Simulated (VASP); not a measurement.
# Al15ZnO23 (a cell with a defect) in VASP: a series of runs

The runs below take Al15ZnO23 (a cell with a defect) through single point, with PBE.

All numbers are computed with VASP 6.6.1; they aren't measurements. Logs are shortened: lines on timing, memory, paths and dates and some standing lists are left out, and cuts for length are marked.

**1. The cell of the first run**

The cell holds a defect, 39 atoms: a = 5.181 Å, b = 10.361 Å, c = 10.361 Å, α = 55.29°, β = 55.29°, γ = 55.29°.

**2. Single point, PBE, collinear spin**

INCAR reads:

```
SYSTEM = Al15ZnO23
ALGO = Normal ; EDIFF = 1E-6
ENCUT = 520 ; GGA = PE
GGA_COMPAT = .False. ; ISIF = 2
ISMEAR = -1 ; ISPIN = 2
LASPH = .True. ; LCHARG = .True.
LELF = .True. ; LORBIT = 11
LREAL = Auto ; LVHAR = .True.
LWAVE = .False. ; MAGMOM = 0.01 0 0 0 0 0.01 0.01 0 0 0 0 0 0 0 0 0.06 0.01 0.01 0.04 0 0.01 0 0.04 0.01 0.01 0 0.03 0.05 0.01 0 0 0 0 0 0 0 0 0 0.03
NBANDS = 126 ; NELM = 200
NUPDOWN = 1.0 ; PREC = Accurate
SIGMA = 0.01
```

KPOINTS reads:

```
k-points
0
Gamma
  1 1 1
  0 0 0
```

POSCAR reads:

```
Al15ZnO23
1.0
    2.4039417600      1.3879164200      4.3742070900
   -4.8078835200      2.7758328500      8.7484141900
    0.0000000000     -5.5516656900      8.7484141900
Al Zn O
15 1 23
Direct
    0.6869322890      0.3335295822      0.3190583876
    0.1435444795      0.0761459081      0.0763139694
    0.3609046067      0.1743842827      0.1741428040
    0.6417738265      0.3267496086      0.8234832155
    0.8481742977      0.4288943211      0.9254727322
    0.1309984144      0.0649875371      0.5789680180
    0.3515738624      0.1689493994      0.6878652652
    0.6445508030      0.8252155752      0.3243237066
    0.8489781061      0.9297915098      0.4244756792
    0.1441270922      0.5721847095      0.0783497837
    0.3442738614      0.6787193080      0.1764566876
    0.6463801303      0.8216292455      0.8236236161
    0.8477524878      0.9240345350      0.9291167276
    0.1581262240      0.5710618875      0.5700358211
    0.3524234120      0.6726727790      0.6784896701
    0.9393270186      0.4188749058      0.4379649519
    0.4386117470      0.0269252932      0.3796933589
    0.9389321122      0.1330029029      0.2734335871
    0.0806203227      0.3677970621      0.2206993264
    0.7541598023      0.2147468492      0.0310619800
    0.5596488735      0.4763413681      0.1217581408
    0.4446242690      0.0222340336      0.8813074860
    0.9433565171      0.1320891378      0.7673512016
    0.0546690284      0.3695189029      0.7238403206
    0.7400571909      0.2130021675      0.5303129647
    0.2476164738      0.2851543599      0.9638782265
    0.5374521421      0.4792451239      0.6298370753
    0.4075538872      0.5211765199      0.3793001243
    0.9425368151      0.6426138361      0.2606076408
    0.0512087233      0.8761044223      0.2262628252
    0.7464337830      0.7158314513      0.0350800782
    0.2470846256      0.7866099293      0.4638779032
    0.5530623067      0.9793440235      0.1208626698
    0.4423867189      0.5243747060      0.8807983371
    0.9389714991      0.6295146788      0.7730385677
    0.0474249113      0.8689909758      0.7278411949
    0.7467397393      0.7163860942      0.5347657063
    0.2489593393      0.7888208650      0.9607092064
    0.5404239592      0.9818334499      0.6193143452
```

Potentials or basis: VASP PAW PBE potentials, release 64 (Al, Zn, O).

Started as:

```console
> cat potpaw_PBE.64/Al/POTCAR potpaw_PBE.64/Zn/POTCAR potpaw_PBE.64/O/POTCAR > POTCAR
> mpirun -np 1 vasp_gam > vasp.out
```

OUTCAR:

```text
SYSTEM = Al15ZnO23
   EDIFF = 1E-6
   ENCUT = 520
   GGA = PE
   ISIF = 2
   ISMEAR = -1
   ISPIN = 2
   LASPH = .True.
   LORBIT = 11
   LREAL = Auto
   NELM = 200
   NUPDOWN = 1.0
   PREC = Accurate

 ion  position               nearest neighbor table
   1  0.687  0.334  0.319-  19 1.84  28 1.85  18 1.89  25 1.90  21 1.94   3 2.73  11 2.80  16 2.90
                             7 2.99  16 3.03   5 3.28  10 3.30   9 3.35
   2  0.144  0.076  0.076-  20 1.83  22 1.88  30 1.89  18 1.96  33 1.97  26 2.02   3 2.67   9 2.79
                            13 2.82   5 2.83   7 3.18   3 3.21  11 3.26
   3  0.361  0.174  0.174-  19 1.83  20 1.83  17 1.90  33 1.93  18 2.01  26 2.06   2 2.67   1 2.73
                             8 2.79   4 2.81   2 3.21  10 3.25   6 3.28
   4  0.642  0.327  0.823-  26 1.84  27 1.86  23 1.89  24 1.97  34 1.97  20 2.03   5 2.69  15 2.77
                             3 2.81   7 2.84  16 3.09   5 3.24  13 3.29
   5  0.848  0.429  0.925-  26 1.85  21 1.86  35 1.89  34 1.96  24 2.01  20 2.05   4 2.69  10 2.82
                             2 2.83  14 2.84  12 3.21   4 3.24   1 3.28
   6  0.131  0.065  0.579-  36 1.83  17 1.85  25 1.86  23 1.96  39 1.98  13 2.79  16 2.82   7 2.83
                             9 2.86   7 3.16  15 3.19   3 3.28
   7  0.352  0.169  0.688-  22 1.83  25 1.84  24 1.85  39 1.96  23 1.97  12 2.77   6 2.83   4 2.84
                             1 2.99   6 3.16   2 3.18  14 3.27
   8  0.645  0.825  0.324-  29 1.83  32 1.84  33 1.91  17 1.99  30 1.99  37 2.03   9 2.69   3 2.79
                            11 2.80  15 2.84  13 3.24   9 3.25
   9  0.849  0.930  0.424-  32 1.85  39 1.87  18 1.91  30 1.95  17 1.98  37 2.06   8 2.69   2 2.79
                             6 2.86  14 2.87   8 3.25  12 3.25   1 3.35
  10  0.144  0.572  0.078-  19 1.86  31 1.86  34 1.87  29 1.91  21 2.00  38 2.08  11 2.67  13 2.82
                             5 2.82  16 2.87   3 3.25  15 3.27  11 3.27   1 3.30
  11  0.344  0.679  0.176-  31 1.85  28 1.86  30 1.88  29 1.92  21 1.98  38 2.06  10 2.67   8 2.80
                             1 2.80  12 2.82  14 3.22   2 3.26  10 3.27
  12  0.646  0.822  0.824-  38 1.81  35 1.84  36 1.95  39 1.96  22 2.00  31 2.04  13 2.70   7 2.77
                            11 2.82  15 2.82   5 3.21   9 3.25  13 3.26
  13  0.848  0.924  0.929-  38 1.82  33 1.86  22 1.96  23 1.96  36 1.99  31 2.02  12 2.70   6 2.79
                            10 2.82   2 2.82   8 3.24  12 3.26   4 3.29
  14  0.158  0.571  0.570-  28 1.83  37 1.88  24 1.92  27 1.93  35 2.01  32 2.05  15 2.69   5 2.84
                             9 2.87  16 3.10  11 3.22   7 3.27  15 3.29
  15  0.352  0.673  0.678-  37 1.85  36 1.87  34 1.90  27 1.90  35 1.99  32 2.07  14 2.69   4 2.77
                            12 2.82   8 2.84   6 3.19  10 3.27  14 3.29
  16  0.939  0.419  0.438-  27 1.97  29 1.98  19 2.22  25 2.36   6 2.82  10 2.87   1 2.90   1 3.03
                             4 3.09  14 3.10
  17  0.439  0.027  0.380-   6 1.85   3 1.90   9 1.98   8 1.99
  18  0.939  0.133  0.273-   1 1.89   9 1.91   2 1.96   3 2.01
  19  0.081  0.368  0.221-   3 1.83   1 1.84  10 1.86  16 2.22
  20  0.754  0.215  0.031-   3 1.83   2 1.83   4 2.03   5 2.05
  21  0.560  0.476  0.122-   5 1.86   1 1.94  11 1.98  10 2.00
  22  0.445  0.022  0.881-   7 1.83   2 1.88  13 1.96  12 2.00
  23  0.943  0.132  0.767-   4 1.89   6 1.96  13 1.96   7 1.97
  24  0.055  0.370  0.724-   7 1.85  14 1.92   4 1.97   5 2.01
  25  0.740  0.213  0.530-   7 1.84   6 1.86   1 1.90  16 2.36
  26  0.248  0.285  0.964-   4 1.84   5 1.85   2 2.02   3 2.06
  27  0.537  0.479  0.630-   4 1.86  15 1.90  14 1.93  16 1.97
  28  0.408  0.521  0.379-  14 1.83   1 1.85  11 1.86
  29  0.943  0.643  0.261-   8 1.83  10 1.91  11 1.92  16 1.98
  30  0.051  0.876  0.226-  11 1.88   2 1.89   9 1.95   8 1.99
  31  0.746  0.716  0.035-  11 1.85  10 1.86  13 2.02  12 2.04
  32  0.247  0.787  0.464-   8 1.84   9 1.85  14 2.05  15 2.07
  33  0.553  0.979  0.121-  13 1.86   8 1.91   3 1.93   2 1.97
  34  0.442  0.524  0.881-  10 1.87  15 1.90   5 1.96   4 1.97
  35  0.939  0.630  0.773-  12 1.84   5 1.89  15 1.99  14 2.01
  36  0.047  0.869  0.728-   6 1.83  15 1.87  12 1.95  13 1.99
  37  0.747  0.716  0.535-  15 1.85  14 1.88   8 2.03   9 2.06
  38  0.249  0.789  0.961-  12 1.81  13 1.82  11 2.06  10 2.08
  39  0.540  0.982  0.619-   9 1.87  12 1.96   7 1.96   6 1.98

  LATTYP: Found a base centered monoclinic cell.
 ALAT       =    14.1357249055
 B/A-ratio  =     0.6802457681
 C/A-ratio  =     0.3664920511
 COS(beta)  =    -0.1016821385

  Lattice vectors:

 A1 = (   7.2118252800,  -1.3879164300,  -4.3742071000)
 A2 = (   2.4039417600,   6.9395821100,  -4.3742071000)
 A3 = (   2.4039417600,   1.3879164200,   4.3742070900)

Analysis of symmetry for initial positions (statically):
=====================================================================
 Subroutine PRICEL returns:
 Original cell was already a primitive cell.

 Routine SETGRP: Setting up the symmetry group for a
 base centered monoclinic supercell.

 Subroutine GETGRP returns: Found  1 space group operations
 (whereof  1 operations were pure point group operations)
 out of a pool of  4 trial point group operations.

The static configuration has the point symmetry C_1 .

Analysis of symmetry for dynamics (positions and initial velocities):
=====================================================================
 Subroutine PRICEL returns:
 Original cell was already a primitive cell.

[... 165 lines left out ...]
   ISPIN  =      2    spin polarized calculation?
   LNONCOLLINEAR =      F non collinear calculations
   LSORBIT =      F    spin-orbit coupling
   LASPH  =      T    aspherical Exc in radial PAW
   ENCUT  =  520.0 eV  38.22 Ry    6.18 a.u.   9.63 19.27 19.27*2*pi/ulx,y,z
   NELM   =    200;   NELMIN=  2; NELMDL= -5     # of ELM steps
   EDIFF  = 0.1E-05   stopping-criterion for ELM
   LREAL  =      T    real-space projection
   EDIFFG = 0.1E-04   stopping-criterion for IOM
   NSW    =      0    number of steps for IOM
[... 5 lines left out ...]
   TEBEG  =    0.0;   TEEND  =   0.0 temperature during run
   PSTRESS=    0.0 pullay stress
   NELECT =     195.0000    total number of electrons
   NUPDOWN=       1.0000    fix difference up-down
   EMIN   =  10.00;   EMAX   =-10.00  energy-range for DOS
   EFERMI =   0.00;   METHOD = LEGACY
   ISMEAR =    -1;   SIGMA  =   0.01  broadening in eV -4-tet -1-fermi 0-gaus
   EFERMI_NEDOS =   21; number of points for ismear=-14 and -15
   IALGO  =     38    algorithm
   IMIX   =      4    mixing-type and parameters
     AMIX     =   0.40;   BMIX     =  1.00
     AMIX_MAG =   1.60;   BMIX_MAG =  1.00
  volume/ion in A,a.u.               =       8.98        60.61
  Fermi-wavevector in a.u.,A,eV,Ry     =   1.346750  2.544989 24.677382  1.813736
  Thomas-Fermi vector in A             =   2.474557
   LORBIT       =     11    0 simple, 1 ext, 2 COOP (PROOUT), +10 PAW based schemes
   GGA     = PE    functional components
   LHFCALC =     F    Hartree Fock is set to
   AEXX    =    0.0000 exact exchange contribution
   IVDW    =     0    specifies the selected vdW correction
   LEPSILON=     F    determine dielectric tensor
   LRPA    =     F    only Hartree local field effects (RPA)
 spin polarized calculation
  energy-cutoff  :      520.00
  volume of cell :      350.27
 maximum number of plane-waves:      4692
 NGX is ok and might be reduce to    40
   NGX = 19   NGY = 39   NGZ = 39

 number of electron     195.0000002 magnetization       1.0000969

 Free energy of the ion-electron system (eV)
  ---------------------------------------------------
  ext. energy  EPLUGINS =         0.00000000
  ---------------------------------------------------
  free energy    TOTEN  =      -281.17570660 eV

  energy without entropy =     -281.17570660  energy(sigma->0) =     -281.17570660

 E-fermi :   5.9017     XC(G=0): -11.4765

 val. band max:        7.3667517955   @ k =   0.0000   0.0000   0.0000
 cond. band min:       8.3820234716   @ k =   0.0000   0.0000   0.0000
 fundamental gap:      1.0152716761
 Fermi energy:         7.7089641012

 spin component 1

 k-point     1 :       0.0000    0.0000    0.0000
  band No.  band energies     occupation
      1     -13.5442      1.00000
      2     -12.6193      1.00000
      3     -12.5325      1.00000
      4     -12.4122      1.00000
      5     -12.3805      1.00000
      6     -12.0810      1.00000
[... 101 lines left out ...]
    108      14.8711      0.00000
    109      14.9125      0.00000
 Fermi energy:         5.9017344821

 spin component 2

 k-point     1 :       0.0000    0.0000    0.0000
  band No.  band energies     occupation
      1     -13.5294      1.00000
      2     -12.6024      1.00000
      3     -12.5190      1.00000
      4     -12.3969      1.00000
      5     -12.3689      1.00000
      6     -12.0497      1.00000
[... 101 lines left out ...]
    108      14.9104      0.00000
    109      14.9381      0.00000
 [bands above 109 left out]

------------------------ aborting loop because EDIFF is reached ----------------------------------------

  FORCE on cell =-STRESS in cart. coord.  units (eV):
  Direction    XX          YY          ZZ          XY          YZ          ZX
  --------------------------------------------------------------------------------------
  -------------------------------------------------------------------------------------
  Total        1.9619380     12.6834332      2.8708753     -4.6767243      0.7153201     -1.4691578
  in kB        8.9742469     58.0162390     13.1318849    -21.3921537      3.2719992     -6.7201843
  external PRESSURE =      26.7074569 kB  Pullay stress =       0.0000000 kB

 VOLUME and BASIS-vectors are now :
 -----------------------------------------------------------------------------
  energy-cutoff  :      520.00
  volume of cell :      350.27
      direct lattice vectors                 reciprocal lattice vectors
     2.403941760  1.387916420  4.374207090     0.207991728  0.120084080  0.076204287
    -4.807883520  2.775832850  8.748414190    -0.103995864  0.060042040  0.038102144
     0.000000000 -5.551665690  8.748414190    -0.000000000 -0.120084080  0.038102144

 POSITION                                       TOTAL-FORCE (eV/Angst)
 -----------------------------------------------------------------------------------
      0.04777      0.10792      8.71389        -0.005314      0.003197     -0.001160
     -0.02103     -0.01307      1.96168         0.001090      0.004819     -0.011225
      0.02917      0.01818      4.62773         0.004132      0.000717      0.008786
     -0.02819     -2.77397     12.86996        -0.000932     -0.002871     -0.008842
     -0.02311     -2.77018     15.55865         0.000670      0.004307      0.006130
      0.00246     -2.85203      6.20660        -0.004351      0.005116     -0.004416
[... 31 lines left out ...]
     -3.19408     -2.79837     16.39461         0.003180     -0.000515     -0.001105
     -3.42139      0.03724     16.37143         0.001879      0.000433     -0.008675
 -----------------------------------------------------------------------------------
    total drift:                               -0.014599      0.004361     -0.005784

  FREE ENERGIE OF THE ION-ELECTRON SYSTEM (eV)
  ---------------------------------------------------
  free  energy   TOTEN  =      -281.1757066024 eV

  energy  without entropy=     -281.1757066023  energy(sigma->0) =     -281.17570660

 total charge

# of ion       s       p       d       tot
------------------------------------------
    1        0.319   0.393   0.000   0.712
    2        0.309   0.392   0.000   0.701
    3        0.313   0.398   0.000   0.711
    4        0.309   0.392   0.000   0.700
    5        0.310   0.385   0.000   0.694
    6        0.324   0.386   0.000   0.710
[... 31 lines left out ...]
   38        1.541   3.647   0.000   5.188
   39        1.547   3.607   0.000   5.154
--------------------------------------------------
tot         40.686  89.686   9.854 140.226

 magnetization (x)

# of ion       s       p       d       tot
------------------------------------------
    1        0.007   0.010   0.000   0.017
    2        0.001   0.000   0.000   0.001
    3        0.001   0.000   0.000   0.001
    4       -0.000  -0.000   0.000  -0.000
    5        0.002   0.000   0.000   0.002
    6        0.010   0.010   0.000   0.020
[... 31 lines left out ...]
   38        0.002  -0.000   0.000   0.001
   39        0.005   0.024   0.000   0.029
--------------------------------------------------
tot          0.182   0.266   0.011   0.460
```

It took 6.1 min on 1 thread of Intel Xeon (Emerald Rapids), shared host; peak memory 0.74 GiB.

What came out:

| Item | Value |
| --- | --- |
| Free energy | -281.1757 eV |
| Pressure | 2.7 GPa |
| Largest force | 0.068 eV/Å |
| Net moment | 1.00 μB per cell |
| Site moments | Al +0.02, +0.00, -0.00 (each value once); Zn +0.15; O +0.01, +0.04, +0.00, +0.02, +0.03 (each value once) μB |
| Valence electrons inside the program's atomic spheres | Al 0.71, 0.70, 0.69, 0.72, 0.68 (each value once); Zn 10.74; O 5.17, 5.16, 5.18, 5.19, 5.15, 5.14 (each value once) |

Forces on the atoms (eV/Å):
```
Al  -0.005  0.003 -0.001
Al   0.001  0.005 -0.011
Al   0.004  0.001  0.009
Al  -0.001 -0.003 -0.009
Al   0.001  0.004  0.006
Al  -0.004  0.005 -0.004
Al  -0.004 -0.004  0.009
Al   0.002 -0.002 -0.011
Al   0.002 -0.001  0.008
Al   0.000 -0.005 -0.007
Al   0.000  0.009  0.010
Al   0.000  0.001 -0.005
Al   0.001 -0.004  0.007
Al   0.006  0.001 -0.003
Al  -0.002  0.000  0.011
Zn   0.066 -0.015 -0.011
O   -0.001  0.001 -0.001
O    0.000 -0.007 -0.003
O    0.006  0.016 -0.008
O    0.001 -0.001  0.001
O    0.003  0.000  0.000
O   -0.004 -0.003  0.005
O   -0.005 -0.005 -0.004
O    0.000  0.002  0.001
O    0.002 -0.006 -0.008
O    0.000  0.002  0.000
O   -0.031 -0.045  0.014
O   -0.004 -0.009  0.003
O   -0.036  0.052  0.015
O    0.003  0.006 -0.002
O    0.001 -0.001 -0.004
O   -0.003  0.005  0.002
O    0.005  0.002  0.000
O   -0.003 -0.002  0.002
O    0.000 -0.002 -0.001
O   -0.002  0.001 -0.003
O   -0.001  0.000  0.004
O    0.003 -0.001 -0.001
O    0.002  0.000 -0.009
```

Caveat: the k points lie up to 1.22 Å⁻¹ apart, too coarse for converged energies, forces and pressures; the total moment is fixed, so each spin has its own Fermi level and the state may be an excited one.

[end of part 1 of 3]
